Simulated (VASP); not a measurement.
# Te (P3_121) in VASP: relaxation of cell and atoms with PBE+D3(BJ)

Aim: the relaxation of cell and atoms of Te with PBE+D3(BJ).

Program: VASP 6.6.1. These are calculated values, not measurements. Logs are shortened: lines on timing, memory, paths and dates and some standing lists are left out, and cuts for length are marked.

## 1. The cell of the first run

The structure is trigonal, space group P3_121 (No. 152). The conventional cell has a = 4.317 Å, b = 4.317 Å, c = 5.971 Å, α = 90.00°, β = 90.00°, γ = 120.00°. Te (site symmetry 2) has 6 Te at 2.91 to 3.35 Å within 3.8 Å.

## 2. Relaxation of cell and atoms, PBE+D3(BJ)

Contents of INCAR:

```
PREC = Accurate ; ENCUT = 500
EDIFF = 1E-7 ; ISMEAR = -1
SIGMA = 0.15 ; LREAL = False
LASPH = True ; NELM = 120
ALGO = Normal ; ISIF = 3
LWAVE = False ; LCHARG = False
GGA = PE ; IVDW = 12
IBRION = 2 ; NSW = 80
EDIFFG = -0.001 ; GGA_COMPAT = False
NELMIN = 4
```

Contents of KPOINTS:

```
regular mesh
0
Gamma
  12 12 8
```

Contents of POSCAR:

```
Te
1.0
    4.3172510960      0.0000000000      0.0000000000
   -2.1586255480      3.7388491237      0.0000000000
    0.0000000000      0.0000000000      5.9706950441
Te
3
Direct
    0.2845282669      0.0000000000      0.3333333333
    0.0000000000      0.2845282669      0.6666666667
    0.7154717331      0.7154717331      0.0000000000
```

Potentials or basis: VASP PAW PBE potentials, release 64 (Te).

Started as:

```
cat potpaw_PBE.64/Te/POTCAR > POTCAR
mpirun -np 1 vasp_std > vasp.out
```

OUTCAR:

```text
PREC = Accurate
   ENCUT = 500
   EDIFF = 1E-7
   ISMEAR = -1
   LREAL = False
   LASPH = True
   NELM = 120
   ISIF = 3
   GGA = PE
   IVDW = 12
   IBRION = 2
   NSW = 80
   EDIFFG = -0.001
   NELMIN = 4
 IVDW          = 12

 ion  position               nearest neighbor table
   1  0.285  0.000  0.333-   3 2.91   2 2.91   3 3.35   3 3.35   2 3.35   2 3.35
   2  0.000  0.285  0.667-   3 2.91   1 2.91   3 3.35   3 3.35   1 3.35   1 3.35
   3  0.715  0.715  0.000-   1 2.91   2 2.91   1 3.35   2 3.35   2 3.35   1 3.35

  LATTYP: Found a hexagonal cell.
 ALAT       =     4.3172510960
 C/A-ratio  =     1.3829853560

  Lattice vectors:

 A1 = (   4.3172510960,   0.0000000000,   0.0000000000)
 A2 = (  -2.1586255480,   3.7388491237,   0.0000000000)
 A3 = (   0.0000000000,   0.0000000000,   5.9706950441)

Analysis of symmetry for initial positions (statically):
=====================================================================
 Subroutine PRICEL returns:
 Original cell was already a primitive cell.

 Routine SETGRP: Setting up the symmetry group for a
 hexagonal supercell.

 Subroutine GETGRP returns: Found  6 space group operations
 (whereof  2 operations were pure point group operations)
 out of a pool of 24 trial point group operations.

The static configuration has the point symmetry C_2 .
 The point group associated with its full space group is D_3 .

Analysis of symmetry for dynamics (positions and initial velocities):
=====================================================================
 Subroutine PRICEL returns:
 Original cell was already a primitive cell.

 Routine SETGRP: Setting up the symmetry group for a
 hexagonal supercell.

 Subroutine GETGRP returns: Found  6 space group operations
 (whereof  2 operations were pure point group operations)
 out of a pool of 24 trial point group operations.

The dynamic configuration has the point symmetry C_2 .
 The point group associated with its full space group is D_3 .

 Subroutine INISYM returns: Found  6 space group operations
 (whereof  2 operations are pure point group operations),
 and found     1 'primitive' translations

----------------------------------------------------------------------------------------

                                     Primitive cell

  volume of cell :      96.3763

  direct lattice vectors                    reciprocal lattice vectors
     4.317251096  0.000000000  0.000000000     0.231628872  0.133730991  0.000000000
    -2.158625548  3.738849124  0.000000000     0.000000000  0.267461983  0.000000000
     0.000000000  0.000000000  5.970695044     0.000000000  0.000000000  0.167484689

  length of vectors
     4.317251096  4.317251096  5.970695044     0.267461983  0.267461983  0.167484689

  position of ions in fractional coordinates (direct lattice)
     0.284528267  0.000000000  0.333333333
     0.000000000  0.284528267  0.666666667
     0.715471733  0.715471733  0.000000000

  ion indices of the primitive-cell ions
   primitive index   ion index
                 1           1
                 2           2
                 3           3

----------------------------------------------------------------------------------------

 KPOINTS: regular mesh

Automatic generation of k-mesh.
 Grid dimensions read from file:
 generate k-points for:   12   12    8

 Generating k-lattice:

  Cartesian coordinates                     Fractional coordinates (reciprocal lattice)
     0.019302406  0.011144249  0.000000000     0.083333333 -0.000000000  0.000000000
     0.000000000  0.022288499  0.000000000     0.000000000  0.083333333  0.000000000
     0.000000000  0.000000000  0.020935586     0.000000000  0.000000000  0.125000000

  Length of vectors
     0.022288499  0.022288499  0.020935586

  Shift w.r.t. Gamma in fractional coordinates (k-lattice)
     0.000000000  0.000000000  0.000000000

 Subroutine IBZKPT returns following result:
 ===========================================

 Found    131 irreducible k-points:

 Following reciprocal coordinates:
            Coordinates               Weight
  0.000000  0.000000  0.000000      1.000000
  0.083333  0.000000  0.000000      6.000000
  0.166667  0.000000  0.000000      6.000000
  0.250000  0.000000  0.000000      6.000000
  0.333333 -0.000000  0.000000      6.000000
  0.416667 -0.000000  0.000000      6.000000
[... 16 lines left out ...]
  0.166667  0.000000  0.125000      6.000000
  0.000000  0.166667  0.125000      6.000000
 [... further k-points ...]
   k-points           NKPTS =    131   k-points in BZ     NKDIM =    131   number of bands    NBANDS=     13
   number of dos      NEDOS =    301   number of ions     NIONS =      3
   total plane-waves  NPLWV =  49152
   dimension x,y,z NGX =    32 NGY =   32 NGZ =   48
   dimension x,y,z NGXF=    64 NGYF=   64 NGZF=   96
   ions per type =               3
   NGX,Y,Z   is equivalent  to a cutoff of  12.32, 12.32, 13.36 a.u.
   NGXF,Y,Z  is equivalent  to a cutoff of  24.64, 24.64, 26.73 a.u.
 SYSTEM =  unknown system
   PREC   = accura    normal or accurate (medium, high low for compatibility)
   ISTART =      0    job   : 0-new  1-cont  2-samecut
   ICHARG =      2    charge: 1-file 2-atom 10-const
   ISPIN  =      1    spin polarized calculation?
   LNONCOLLINEAR =      F non collinear calculations
   LSORBIT =      F    spin-orbit coupling
   LASPH  =      T    aspherical Exc in radial PAW
   ENCUT  =  500.0 eV  36.75 Ry    6.06 a.u.   7.87  7.87 10.89*2*pi/ulx,y,z
   NELM   =    120;   NELMIN=  4; NELMDL= -5     # of ELM steps
   EDIFF  = 0.1E-06   stopping-criterion for ELM
   LREAL  =      F    real-space projection
   EDIFFG = -.1E-02   stopping-criterion for IOM
   NSW    =     80    number of steps for IOM
   IBRION =      2    ionic relax: 0-MD 1-quasi-New 2-CG
   NFREE  =      1    steps in history (QN), initial steepest desc. (CG)
   ISIF   =      3    stress and relaxation
   ISYM   =      2    0-nonsym 1-usesym 2-fastsym
   POTIM  = 0.5000    time-step for ionic-motion
   TEBEG  =    0.0;   TEEND  =   0.0 temperature during run
   PSTRESS=    0.0 pullay stress
   NELECT =      18.0000    total number of electrons
   NUPDOWN=      -1.0000    fix difference up-down
   EMIN   =  10.00;   EMAX   =-10.00  energy-range for DOS
   EFERMI =   0.00;   METHOD = LEGACY
   ISMEAR =    -1;   SIGMA  =   0.15  broadening in eV -4-tet -1-fermi 0-gaus
   EFERMI_NEDOS =   21; number of points for ismear=-14 and -15
   IALGO  =     38    algorithm
   IMIX   =      4    mixing-type and parameters
     AMIX     =   0.40;   BMIX     =  1.00
     AMIX_MAG =   1.60;   BMIX_MAG =  1.00
  volume/ion in A,a.u.               =      32.13       216.79
  Fermi-wavevector in a.u.,A,eV,Ry     =   0.935784  1.768375 11.914509  0.875692
  Thomas-Fermi vector in A             =   2.062727
   LORBIT       =      0    0 simple, 1 ext, 2 COOP (PROOUT), +10 PAW based schemes
   GGA     = PE    functional components
   LHFCALC =     F    Hartree Fock is set to
   AEXX    =    0.0000 exact exchange contribution
   IVDW    =    12    specifies the selected vdW correction
   LEPSILON=     F    determine dielectric tensor
   LRPA    =     F    only Hartree local field effects (RPA)
 conjugate gradient relaxation of ions
 non-spin polarized calculation
  energy-cutoff  :      500.00
  volume of cell :       96.38
 maximum number of plane-waves:      2472
   NGX = 15   NGY = 15   NGZ = 21

--------------------------------------- Ionic step        1  -------------------------------------------

 number of electron      17.9999998 magnetization

 Free energy of the ion-electron system (eV)
  ---------------------------------------------------
  ext. energy  EPLUGINS =         0.00000000
  ---------------------------------------------------
  free energy    TOTEN  =        -9.38979104 eV

  energy without entropy =       -9.34301314  energy(sigma->0) =       -9.36640209

------------------------ aborting loop because EDIFF is reached ----------------------------------------

 Edisp (eV)   -1.36876

 E8    (eV) :    -0.6288

  FORCE on cell =-STRESS in cart. coord.  units (eV):
  Direction    XX          YY          ZZ          XY          YZ          ZX
  --------------------------------------------------------------------------------------
  -------------------------------------------------------------------------------------
  Total       0.00818     0.00818    -0.01035    -0.00000    -0.00000    -0.00000
  in kB       0.13597     0.13597    -0.17199    -0.00000    -0.00000    -0.00000
  external pressure =        0.03 kB  Pullay stress =        0.00 kB
[... 100 lines left out ...]
  FREE ENERGIE OF THE ION-ELECTRON SYSTEM (eV)
  ---------------------------------------------------
  free  energy   TOTEN  =       -10.7595634999 eV

  energy  without entropy=      -10.7090267846  energy(sigma->0) =      -10.73429514

[... ionic steps 4 to 15 ...]

--------------------------------------- Ionic step       16  -------------------------------------------

 number of electron      17.9999999 magnetization

------------------------ aborting loop because EDIFF is reached ----------------------------------------

 Edisp (eV)   -1.37757

 E8    (eV) :    -0.6328
[... 71 lines left out ...]
  energy  without entropy=      -10.7059627541  energy(sigma->0) =      -10.73307070

--------------------------------------- Ionic step       18  -------------------------------------------

 number of electron      17.9999999 magnetization

 Free energy of the ion-electron system (eV)
  ---------------------------------------------------
  ext. energy  EPLUGINS =         0.00000000
  ---------------------------------------------------
  free energy    TOTEN  =        -9.38226963 eV

  energy without entropy =       -9.32811348  energy(sigma->0) =       -9.35519155

 E-fermi :   6.7826     XC(G=0):  -9.3754

 val. band max:        6.7787541734   @ k =   0.3333   0.3333   0.5000
 cond. band min:       6.8086688626   @ k =   0.3333   0.3333   0.5000
 fundamental gap:      0.0299146891
 Fermi energy:         6.7826189509

 k-point     1 :       0.0000    0.0000    0.0000
  band No.  band energies     occupation
      1      -7.1446      2.00000
      2      -3.7613      2.00000
      3      -3.7613      2.00000
      4       3.8542      2.00000
      5       4.2061      2.00000
      6       4.2061      2.00000
      7       4.9418      1.99999
      8       4.9418      1.99999
      9       5.5040      1.99960
     10       7.7646      0.00287
     11       7.7646      0.00287
     12       8.4316      0.00003
     13      11.6407      0.00000
[... 353 lines left out ...]
 k-point    24 :       0.0000    0.1667    0.1250
  band No.  band energies     occupation
      1      -6.8624      2.00000
      2      -4.4287      2.00000
      3      -3.0472      2.00000
      4       2.5204      2.00000
      5       2.9195      2.00000
      6       3.5737      2.00000
      7       5.9353      1.99298
      8       6.0736      1.98245
      9       6.3381      1.90179
     10       7.1077      0.20545
     11       7.2342      0.09392
     12       7.7697      0.00277
     13      10.4239      0.00000

 [... further k-points ...]

------------------------ aborting loop because EDIFF is reached ----------------------------------------

 Edisp (eV)   -1.37791

 E8    (eV) :    -0.6330

  FORCE on cell =-STRESS in cart. coord.  units (eV):
  Direction    XX          YY          ZZ          XY          YZ          ZX
  --------------------------------------------------------------------------------------
  -------------------------------------------------------------------------------------
  Total      -0.00207    -0.00207    -0.00171     0.00000    -0.00000    -0.00000
  in kB      -0.03459    -0.03459    -0.02868     0.00000    -0.00000    -0.00000
  external pressure =       -0.03 kB  Pullay stress =        0.00 kB
[... 18 lines left out ...]
  FREE ENERGIE OF THE ION-ELECTRON SYSTEM (eV)
  ---------------------------------------------------
  free  energy   TOTEN  =       -10.7601797734 eV

  energy  without entropy=      -10.7060236216  energy(sigma->0) =      -10.73310170

 reached required accuracy - stopping structural energy minimisation
```

Wall time 23 min (1 thread of Intel Xeon 8259CL, shared host); peak memory 0.32 GiB.

What came out:

```
Free energy                           : -10.7602 eV
Relaxed volume                        : 31.92 Å³/atom
Relaxed cell                          : a = 4.311 Å, b = 4.311 Å, c = 5.951 Å, α = 90.00°, β = 90.00°, γ = 120.00°
Space group after relaxing (to 0.1 Å) : P3_121 (No. 152)
Energy gained by relaxing             : 0.5 meV/atom
Ionic steps                           : 18
Pressure after relaxing               : 0.0 GPa
Band gap on the k mesh                : 0.03 eV
Dispersion energy per atom            : -0.459 eV
```

The path:
```tsv
step	energy change (eV)	largest force (eV/Å)	pressure (GPa)	volume (Å³)
1	0.0000	0.0533	0.00	96.38
2	-0.0004	0.0430	-0.05	96.39
3	-0.0010	0.0137	-0.19	96.41
4	-0.0011	0.0014	-0.25	96.43
5	-0.0013	0.0017	-0.20	96.30
6	-0.0015	0.0025	-0.08	96.02
7	-0.0015	0.0043	0.15	95.48
8	-0.0016	0.0032	0.01	95.81
9	-0.0016	0.0032	0.01	95.80
10	-0.0016	0.0024	0.01	95.79
11	-0.0016	0.0003	0.00	95.78
12	-0.0016	0.0039	-0.01	95.76
13	-0.0016	0.0011	0.00	95.77
14	-0.0016	0.0011	0.00	95.77
15	-0.0016	0.0009	-0.01	95.78
16	-0.0016	0.0003	-0.02	95.79
17	-0.0016	0.0005	-0.01	95.79
18	-0.0016	0.0001	0.00	95.77
```

Final structure:
```xyz
3
Lattice="4.3106 0.0000 0.0000 -2.1553 3.7331 0.0000 0.0000 0.0000 5.9514" Properties=species:S:1:pos:R:3 pbc="T T T"
Te    1.2475    0.0000    1.9838
Te   -0.6238    1.0804    3.9676
Te    1.5316    2.6527    0.0000
```

Caveat: spin-orbit coupling is left out, which moves the levels of the heavy elements.
